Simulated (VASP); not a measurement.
# ErO (F-43m) in VASP: further runs

The runs below take ErO through single point, relaxation of cell and atoms, with PBE.

Program: VASP 6.6.1. These are calculated values, not measurements. Logs are shortened: lines on timing, memory, paths and dates and some standing lists are left out, and cuts for length are marked.

### 1 The cell of the first run

The structure is cubic, space group F-43m (No. 216). Conventional cell: a = 5.197 Å, b = 5.197 Å, c = 5.197 Å, α = 90.00°, β = 90.00°, γ = 90.00°. Within 3.0 Å of Er (site symmetry -43m) lie 4 O at 2.25 Å. O (site symmetry -43m) has 4 Er at 2.25 Å within 3.0 Å.

The cell was built from a structure type or drawn by symmetry, and may not be a known phase.

### 2 Single point, PBE

INCAR

```
PREC     = Accurate       # precision mode
ENCUT    = 600            # plane-wave cutoff, eV
EDIFF    = 1E-6           # SCF threshold, eV
ISMEAR   = 0              # smearing method
SIGMA    = 0.1            # smearing width, eV
LREAL    = F              # projectors in reciprocal space
LASPH    = T              # aspherical terms in the spheres
NELM     = 200            # most SCF steps
ALGO     = Normal         # electronic algorithm
ISIF     = 2              # what is computed and relaxed
LWAVE    = F              # write WAVECAR
LCHARG   = T              # write CHGCAR
GGA      = PE             # functional
LELF     = T              # ELF
LVHAR    = T            
NBANDS   = 14             # bands
GGA_COMPAT= F            
LMAXMIX  = 6              # l up to which the mixer works
```

KPOINTS

```
Automatic mesh
0
Gamma
  6 6 6
```

POSCAR

```
ErO
1.0
    0.0000000000      2.5984465224      2.5984465224
    2.5984465224      0.0000000000      2.5984465224
    2.5984465224      2.5984465224      0.0000000000
Er O
1 1
Direct
    0.7500000000      0.7500000000      0.7500000000
    0.0000000000      0.0000000000      0.0000000000
```

Potentials or basis: VASP PAW PBE potentials, release 64 (Er_3, O), 4f in core.

Launch:

```console
$ cat potpaw_PBE.64/Er_3/POTCAR potpaw_PBE.64/O/POTCAR > POTCAR
$ mpirun -np 1 vasp_std > vasp.out
```

OUTCAR:

```text
PREC = Accurate
   ENCUT = 600
   EDIFF = 1E-6
   ISMEAR = 0
   LREAL = F
   LASPH = T
   NELM = 200
   ISIF = 2
   GGA = PE

 ion  position               nearest neighbor table
   1  0.750  0.750  0.750-   2 2.25   2 2.25   2 2.25   2 2.25
   2  0.000  0.000  0.000-   1 2.25   1 2.25   1 2.25   1 2.25

  LATTYP: Found a face centered cubic cell.
 ALAT       =     5.1968930448

  Lattice vectors:

 A1 = (   0.0000000000,   2.5984465224,   2.5984465224)
 A2 = (   2.5984465224,   0.0000000000,   2.5984465224)
 A3 = (   2.5984465224,   2.5984465224,   0.0000000000)

Analysis of symmetry for initial positions (statically):
=====================================================================
 Subroutine PRICEL returns:
 Original cell was already a primitive cell.

 Routine SETGRP: Setting up the symmetry group for a
 face centered cubic supercell.

 Subroutine GETGRP returns: Found 24 space group operations
 (whereof 24 operations were pure point group operations)
 out of a pool of 48 trial point group operations.

The static configuration has the point symmetry T_d .

Analysis of symmetry for dynamics (positions and initial velocities):
=====================================================================
 Subroutine PRICEL returns:
 Original cell was already a primitive cell.

 Routine SETGRP: Setting up the symmetry group for a
 face centered cubic supercell.

 Subroutine GETGRP returns: Found 24 space group operations
 (whereof 24 operations were pure point group operations)
 out of a pool of 48 trial point group operations.

The dynamic configuration has the point symmetry T_d .

 Subroutine INISYM returns: Found 24 space group operations
 (whereof 24 operations are pure point group operations),
 and found     1 'primitive' translations

----------------------------------------------------------------------------------------

                                     Primitive cell

  volume of cell :      35.0890

  direct lattice vectors                    reciprocal lattice vectors
     0.000000000  2.598446522  2.598446522    -0.192422663  0.192422663  0.192422663
     2.598446522  0.000000000  2.598446522     0.192422663 -0.192422663  0.192422663
     2.598446522  2.598446522  0.000000000     0.192422663  0.192422663 -0.192422663

  length of vectors
     3.674758313  3.674758313  3.674758313     0.333285829  0.333285829  0.333285829

  position of ions in fractional coordinates (direct lattice)
     0.750000000  0.750000000  0.750000000
     0.000000000  0.000000000  0.000000000

  ion indices of the primitive-cell ions
   primitive index   ion index
                 1           1
                 2           2

[... 78 lines left out ...]
   EFERMI_NEDOS =   21; number of points for ismear=-14 and -15
   IALGO  =     38    algorithm
   IMIX   =      4    mixing-type and parameters
     AMIX     =   0.40;   BMIX     =  1.00
     AMIX_MAG =   1.60;   BMIX_MAG =  1.00
  volume/ion in A,a.u.               =      17.54       118.40
  Fermi-wavevector in a.u.,A,eV,Ry     =   1.233242  2.330489 20.692892  1.520885
  Thomas-Fermi vector in A             =   2.367980
   LORBIT       =      0    0 simple, 1 ext, 2 COOP (PROOUT), +10 PAW based schemes
   GGA     = PE    functional components
   LHFCALC =     F    Hartree Fock is set to
   AEXX    =    0.0000 exact exchange contribution
   IVDW    =     0    specifies the selected vdW correction
   LEPSILON=     F    determine dielectric tensor
   LRPA    =     F    only Hartree local field effects (RPA)
 non-spin polarized calculation
 Gauss-broadening in eV      SIGMA  =   0.10
  energy-cutoff  :      600.00
  volume of cell :       35.09
 maximum number of plane-waves:      1211
 NGX is ok and might be reduce to    30
   NGX = 15   NGY = 15   NGZ = 15

 number of electron      15.0000001 magnetization

 Free energy of the ion-electron system (eV)
  ---------------------------------------------------
  ext. energy  EPLUGINS =         0.00000000
  ---------------------------------------------------
  free energy    TOTEN  =       -14.88243799 eV

  energy without entropy =      -14.88086472  energy(sigma->0) =      -14.88165135

 E-fermi :   4.6029     XC(G=0): -10.3015

 val. band max:        4.4801754393   @ k =   0.3333   0.3333   0.0000
 cond. band min:       4.7465221790   @ k =   0.5000   0.3333   0.1667
 fundamental gap:      0.2663467396
 Fermi energy:         4.6029220623

 k-point     1 :       0.0000    0.0000    0.0000
  band No.  band energies     occupation
      1     -20.4368      2.00000
      2     -20.4368      2.00000
      3     -20.4368      2.00000
      4     -15.5582      2.00000
      5      -1.5879      2.00000
      6      -1.5879      2.00000
      7      -1.5879      2.00000
      8       2.2968      2.00000
      9       7.7699      0.00000
     10       7.7699      0.00000
     11       9.8803      0.00000
     12       9.8803      0.00000
     13       9.8803      0.00000
     14      16.9199      0.00000
[... 241 lines left out ...]
      1     -21.2240      2.00000
      2     -20.7083      2.00000
      3     -20.6314      2.00000
      4     -14.5207      2.00000
      5      -1.8800      2.00000
      6      -0.9391      2.00000
      7      -0.4791      2.00000
      8       4.1208      2.00000
      9       5.7331      0.00000
     10       8.6975      0.00000
     11       9.8314      0.00000
     12      10.9466      0.00000
     13      13.1077      0.00000
     14      13.2592      0.00000

------------------------ aborting loop because EDIFF is reached ----------------------------------------

  FORCE on cell =-STRESS in cart. coord.  units (eV):
  Direction    XX          YY          ZZ          XY          YZ          ZX
  --------------------------------------------------------------------------------------
  -------------------------------------------------------------------------------------
  Total        0.3034448      0.3034448      0.3034448      0.0000000     -0.0000000      0.0000000
  in kB       13.8553946     13.8553946     13.8553946      0.0000000     -0.0000000      0.0000000
  external PRESSURE =      13.8553946 kB  Pullay stress =       0.0000000 kB

 VOLUME and BASIS-vectors are now :
 -----------------------------------------------------------------------------
  energy-cutoff  :      600.00
  volume of cell :       35.09
      direct lattice vectors                 reciprocal lattice vectors
     0.000000000  2.598446522  2.598446522    -0.192422663  0.192422663  0.192422663
     2.598446522  0.000000000  2.598446522     0.192422663 -0.192422663  0.192422663
     2.598446522  2.598446522  0.000000000     0.192422663  0.192422663 -0.192422663

 POSITION                                       TOTAL-FORCE (eV/Angst)
 -----------------------------------------------------------------------------------
      3.89767      3.89767      3.89767        -0.000000     -0.000000     -0.000000
      0.00000      0.00000      0.00000         0.000000      0.000000      0.000000
 -----------------------------------------------------------------------------------
    total drift:                               -0.000000     -0.000000     -0.000000

  FREE ENERGIE OF THE ION-ELECTRON SYSTEM (eV)
  ---------------------------------------------------
  free  energy   TOTEN  =       -14.8824379852 eV

  energy  without entropy=      -14.8808647183  energy(sigma->0) =      -14.88165135
```

OSZICAR:

```text
N       E                     dE             d eps       ncg     rms          rms(c)
DAV:   1     0.512214127799E+02    0.51221E+02   -0.70055E+03   654   0.119E+03
DAV:   2    -0.141418470480E+02   -0.65363E+02   -0.60268E+02   762   0.368E+02
DAV:   3    -0.169313641851E+02   -0.27895E+01   -0.27795E+01   594   0.571E+01
DAV:   4    -0.169400973239E+02   -0.87331E-02   -0.87280E-02   660   0.271E+00
DAV:   5    -0.169403905342E+02   -0.29321E-03   -0.29321E-03   556   0.449E-01    0.262E+01
DAV:   6    -0.150430397985E+02    0.18974E+01   -0.93743E+00   720   0.323E+01    0.205E+01
DAV:   7    -0.148890268263E+02    0.15401E+00   -0.67828E-01   738   0.789E+00    0.131E+01
DAV:   8    -0.148834219548E+02    0.56049E-02   -0.87771E-02   648   0.354E+00    0.191E+00
DAV:   9    -0.148821646943E+02    0.12573E-02   -0.35786E-03   718   0.585E-01    0.181E-01
DAV:  10    -0.148824267549E+02   -0.26206E-03   -0.36158E-04   612   0.255E-01    0.584E-02
DAV:  11    -0.148824342329E+02   -0.74779E-05   -0.19732E-05   668   0.413E-02    0.219E-02
DAV:  12    -0.148824378725E+02   -0.36397E-05   -0.64234E-06   582   0.243E-02    0.501E-03
DAV:  13    -0.148824379852E+02   -0.11270E-06   -0.17867E-07   362   0.605E-03
   1 F= -.14882438E+02 E0= -.14881651E+02  d E =-.157327E-02
```

stdout:

```text
POSCAR found type information on POSCAR ErO
 POSCAR found :  2 types and       2 ions
 scaLAPACK will be used
 LDA part: xc-table for (Slater+PW92), standard interpolation
 POSCAR, INCAR and KPOINTS ok, starting setup
 FFT: planning ... GRIDC
 FFT: planning ... GRID_SOFT
 FFT: planning ... GRID
 WAVECAR not read
 entering main loop
```

It took 7.8 s on 1 thread of Intel Xeon 6975P-C (Granite Rapids), shared host; peak memory 0.17 GiB.

What came out:

```
Free energy            : -14.8824 eV
Pressure               : 1.4 GPa
Band gap on the k mesh : zero (an odd number of electrons rules out a gap without spin polarisation)
```

Levels at points of the mesh, in eV from the Fermi level:
```tsv
k point	band 6	band 7	band 8	band 9	band 10	band 11
(0.00, 0.00, 0.00)	-6.19	-6.19	-2.31	3.17	3.17	5.28
(0.50, 0.00, 0.00)	-5.78	-5.78	0.65	2.98	2.98	3.18
(0.50, 0.50, 0.00)	-5.09	-5.09	-0.46	1.30	4.91	5.40
```

Caveat: spin-orbit coupling is left out, which moves the levels of the heavy elements; the 4f electrons are frozen in the core, so they carry no moment and show no levels; an odd number of electrons without spin polarisation forces a metal; a magnetic or distorted state may lie lower; the run has no spin polarisation.

### 3 Single point, PBE

This run uses another cell than the first one, of 19.99 Å³/atom.

Edit INCAR of step 2 so:

```diff
@@ -11,6 +11,4 @@
 LWAVE    = F              # write WAVECAR
-LCHARG   = T              # write CHGCAR
+LCHARG   = F              # write CHGCAR
 GGA      = PE             # functional
-LELF     = T              # ELF
-LVHAR    = T            
 NBANDS   = 14             # bands
```

KPOINTS

```
regular mesh
0
Gamma
  6 6 6
```

POSCAR

```
ErO
1.0
    0.0000000000      2.7138176600      2.7138176600
    2.7138176600      0.0000000000      2.7138176600
    2.7138176600      2.7138176600      0.0000000000
Er O
1 1
Direct
    0.7500000000      0.7500000000      0.7500000000
    0.0000000000      0.0000000000      0.0000000000
```

Potentials or basis: VASP PAW PBE potentials, release 64 (Er_3, O), 4f in core.

Launch:

```console
$ cat potpaw_PBE.64/Er_3/POTCAR potpaw_PBE.64/O/POTCAR > POTCAR
$ mpirun -np 1 vasp_std > vasp.out
```

OUTCAR:

```text
PREC = Accurate
   ENCUT = 600
   EDIFF = 1E-6
   ISMEAR = 0
   LREAL = F
   LASPH = T
   NELM = 200
   ISIF = 2
   GGA = PE

 ion  position               nearest neighbor table
   1  0.750  0.750  0.750-   2 2.35   2 2.35   2 2.35   2 2.35
   2  0.000  0.000  0.000-   1 2.35   1 2.35   1 2.35   1 2.35

  LATTYP: Found a face centered cubic cell.
 ALAT       =     5.4276353200

  Lattice vectors:

 A1 = (   0.0000000000,   2.7138176600,   2.7138176600)
 A2 = (   2.7138176600,   0.0000000000,   2.7138176600)
 A3 = (   2.7138176600,   2.7138176600,   0.0000000000)

Analysis of symmetry for initial positions (statically):
=====================================================================
 Subroutine PRICEL returns:
 Original cell was already a primitive cell.

 Routine SETGRP: Setting up the symmetry group for a
 face centered cubic supercell.

 Subroutine GETGRP returns: Found 24 space group operations
 (whereof 24 operations were pure point group operations)
 out of a pool of 48 trial point group operations.

The static configuration has the point symmetry T_d .

Analysis of symmetry for dynamics (positions and initial velocities):
[... 167 lines left out ...]
      8       1.4191      2.00000
      9       6.6393      0.00000
     10       6.6393      0.00000
     11       8.4089      0.00000
     12       8.4089      0.00000
     13       8.4089      0.00000
     14      15.0714      0.00000
[... 241 lines left out ...]
      1     -22.0951      2.00000
      2     -21.8274      2.00000
      3     -21.7808      2.00000
      4     -15.1275      2.00000
      5      -2.1120      2.00000
      6      -1.3398      2.00000
      7      -0.9556      2.00000
      8       3.3689      2.00000
      9       4.8897      0.00000
     10       7.4047      0.00000
     11       8.2734      0.00000
     12       9.2350      0.00000
     13      10.9574      0.00000
     14      11.2886      0.00000

------------------------ aborting loop because EDIFF is reached ----------------------------------------

  FORCE on cell =-STRESS in cart. coord.  units (eV):
  Direction    XX          YY          ZZ          XY          YZ          ZX
  --------------------------------------------------------------------------------------
  -------------------------------------------------------------------------------------
  Total       -2.6294125     -2.6294125     -2.6294125      0.0000000      0.0000000      0.0000000
  in kB     -105.3894933   -105.3894933   -105.3894933      0.0000000      0.0000000      0.0000000
  external PRESSURE =    -105.3894933 kB  Pullay stress =       0.0000000 kB

 VOLUME and BASIS-vectors are now :
 -----------------------------------------------------------------------------
  energy-cutoff  :      600.00
  volume of cell :       39.97
      direct lattice vectors                 reciprocal lattice vectors
     0.000000000  2.713817660  2.713817660    -0.184242297  0.184242297  0.184242297
     2.713817660  0.000000000  2.713817660     0.184242297 -0.184242297  0.184242297
     2.713817660  2.713817660  0.000000000     0.184242297  0.184242297 -0.184242297

 POSITION                                       TOTAL-FORCE (eV/Angst)
 -----------------------------------------------------------------------------------
      4.07073      4.07073      4.07073        -0.000000     -0.000000      0.000000
      0.00000      0.00000      0.00000         0.000000      0.000000     -0.000000
 -----------------------------------------------------------------------------------
    total drift:                                0.000000      0.000000      0.000000

  FREE ENERGIE OF THE ION-ELECTRON SYSTEM (eV)
  ---------------------------------------------------
  free  energy   TOTEN  =       -14.7260891952 eV

  energy  without entropy=      -14.7213770654  energy(sigma->0) =      -14.72373313
```

It took 6.6 s on 1 thread of Intel Xeon 6975P-C (Granite Rapids), shared host; peak memory 0.18 GiB.

What came out:

| Quantity | Value |
| --- | --- |
| Free energy | -14.7261 eV |
| Pressure | -10.5 GPa |
| Band gap on the k mesh | zero (an odd number of electrons rules out a gap without spin polarisation) |

Caveat: the cell stands under tension; spin-orbit coupling is left out, which moves the levels of the heavy elements; the 4f electrons are frozen in the core, so they carry no moment and show no levels; an odd number of electrons without spin polarisation forces a metal; a magnetic or distorted state may lie lower; the run has no spin polarisation.

### 4 Relaxation of cell and atoms, PBE

This run uses another cell than the first one, of 19.99 Å³/atom.

INCAR

```
PREC = Accurate
ENCUT = 600
EDIFF = 1E-7
ISMEAR = 0
SIGMA = 0.1
LREAL = False
LASPH = True
NELM = 200
ALGO = Normal
ISIF = 3
LWAVE = False
LCHARG = False
GGA = PE
IBRION = 2
NSW = 90
EDIFFG = -0.04
GGA_COMPAT = False
NELMIN = 4
LMAXMIX = 6
```

KPOINTS

```
Automatic mesh
0
Gamma
  6 6 6
```

POSCAR is that of step 3.

Launch:

```console
$ cat potpaw_PBE.64/Er_3/POTCAR potpaw_PBE.64/O/POTCAR > POTCAR
$ mpirun -np 1 vasp_std > vasp.out
```

Run time: 16 s. Hardware: 1 thread of Intel Xeon 6975P-C (Granite Rapids), shared host; peak memory 0.19 GiB.

The run converged. Its results:

```yaml
Free_energy: -14.8901 eV
Relaxed_volume: 17.76 Å³/atom
Relaxed_cell: a = 3.690 Å, b = 3.690 Å, c = 3.690 Å, α = 60.00°, β = 60.00°, γ = 60.00°
Space_group_after_relaxing_to_0.1_Å: F-43m (No. 216)
Energy_gained_by_relaxing: 82.0 meV/atom
Ionic_steps: 3
Pressure_after_relaxing: -0.1 GPa
Band_gap_on_the_k_mesh: zero (an odd number of electrons rules out a gap without spin polarisation)
```

The path:
```csv
step,energy change (eV),largest force (eV/Å),pressure (GPa),volume (Å³)
1,0.0000,0.0000,-10.54,39.97
2,-0.0830,0.0000,10.43,32.84
3,-0.1640,0.0000,-0.09,35.52
```

Final structure:
```xyz
2
Lattice="0.0000 2.6091 2.6091 2.6091 0.0000 2.6091 2.6091 2.6091 0.0000" Properties=species:S:1:pos:R:3 pbc="T T T"
Er    3.9136    3.9136    3.9136
O     0.0000    0.0000    0.0000
```

Levels at points of the mesh, in eV from the Fermi level:
```
           k point  band 4  band 5  band 6  band 7  band 8  band 9  band 10  band 11
(0.00, 0.00, 0.00)  -20.10   -6.13   -6.13   -6.13   -2.31    3.14     3.14     5.22
(0.50, 0.00, 0.00)  -19.36   -6.07   -5.73   -5.73    0.65    2.95     2.95     3.14
(0.50, 0.50, 0.00)  -19.13   -6.89   -5.06   -5.06   -0.45    1.30     4.85     5.34
```

Caveat: spin-orbit coupling is left out, which moves the levels of the heavy elements; the 4f electrons are frozen in the core, so they carry no moment and show no levels; an odd number of electrons without spin polarisation forces a metal; a magnetic or distorted state may lie lower; the run has no spin polarisation.

### 5 Single point, PBE

INCAR

```
  ALGO = Normal
  EDIFF = 1E-6
  ENCUT = 600
  GGA = PE
  GGA_COMPAT = F
  ISIF = 2
  ISMEAR = 0
  LASPH = T
  LCHARG = F
  LMAXMIX = 6
  LREAL = F
  LWAVE = F
  NBANDS = 14
  NELM = 200
  PREC = Accurate
  SIGMA = 0.1
```

KPOINTS

```
k-points
0
Gamma
  18 18 18
```

POSCAR

```
ErO
1.0
    0.0000000000      2.5999006638      2.5999006638
    2.5999006638      0.0000000000      2.5999006638
    2.5999006638      2.5999006638      0.0000000000
Er O
1 1
Direct
    0.2500000000      0.2500000000      0.2500000000
    0.0000000000      0.0000000000      0.0000000000
```

Launch:

```console
$ cat potpaw_PBE.64/Er_3/POTCAR potpaw_PBE.64/O/POTCAR > POTCAR
$ mpirun -np 1 vasp_std > vasp.out
```

It took 62 s on 1 thread of Intel Xeon 6975P-C (Granite Rapids), shared host; peak memory 0.27 GiB.

Results (log left out):

- Free energy: -14.8714 eV
- Pressure: 1.4 GPa
- Band gap on the k mesh: zero (an odd number of electrons rules out a gap without spin polarisation)

Levels at points of the mesh, in eV from the Fermi level:
| k point | band 6 | band 7 | band 8 | band 9 | band 10 | band 11 |
| --- | --- | --- | --- | --- | --- | --- |
| (0.00, 0.00, 0.00) | -6.15 | -6.15 | -2.28 | 3.18 | 3.18 | 5.29 |
| (0.50, 0.00, 0.00) | -5.75 | -5.75 | 0.68 | 2.99 | 2.99 | 3.20 |
| (0.50, 0.50, 0.00) | -5.06 | -5.06 | -0.44 | 1.32 | 4.92 | 5.41 |

Caveat: spin-orbit coupling is left out, which moves the levels of the heavy elements; the 4f electrons are frozen in the core, so they carry no moment and show no levels; an odd number of electrons without spin polarisation forces a metal; a magnetic or distorted state may lie lower; the run has no spin polarisation.

(Continued in part 2 of 2.)
